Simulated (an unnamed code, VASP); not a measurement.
## Two plane-wave programs on AlAs

```xyz
2
Lattice="0.0000 2.7441 2.7441 2.7441 0.0000 2.7441 2.7441 2.7441 0.0000" Properties=species:S:1:pos:R:3 pbc="T T T"
Al    0.0000    0.0000    0.0000
As    4.1161    4.1161    4.1161
```

Change from the starting cell: mode 4 frozen in at +0.000 Å, equal normal strain along x, y and z -0.0250.

Alike in both runs: task single point; functional LDA; k mesh 8 × 8 × 8; occupations gaussian, width 0.05 eV; no spin polarisation.

```csv
,VASP,unnamed code
version,VASP 6.6.1,unnamed code
potentials or method,"VASP PAW LDA potentials, release 64 (Al, As), cutoff 500 eV","scalar-relativistic, plane waves, PAW"
valence electrons in the cell,8,18
```

```tsv
	VASP	unnamed code	unnamed code less VASP
gap on the k mesh at the Fermi level (eV)	1.17	1.19	+0.018
least direct gap on the mesh (eV)	2.64	2.60	-0.038
pressure (GPa)	7.2	6.7	-0.51
```

LDA's correlation is that of Perdew and Zunger in VASP and of Perdew and Wang (1992) in the unnamed code. VASP's potentials hold 8 valence electrons a cell and the unnamed code's 18, so a difference there can come from the potentials and not from the codes.

Run times:

|  | VASP | unnamed code |
| --- | --- | --- |
| wall time | not given | 3.6 s |
| run on | 1 core | 1 thread |
| processor | Intel Xeon Platinum 8259CL (Skylake/Cascade Lake) | Arm Neoverse N1 |
| launch command | `mpirun -np 1 vasp_std > vasp.out` | `dft run input.yaml --threads 1 --pin off --max-ram 2048MiB --backend cpu --events-out ev --progress --plain --runs-dir out` |

Each run was timed once on a host shared with other jobs, which can slow it. A time includes anything else that the run computed. The unnamed code was a development build.
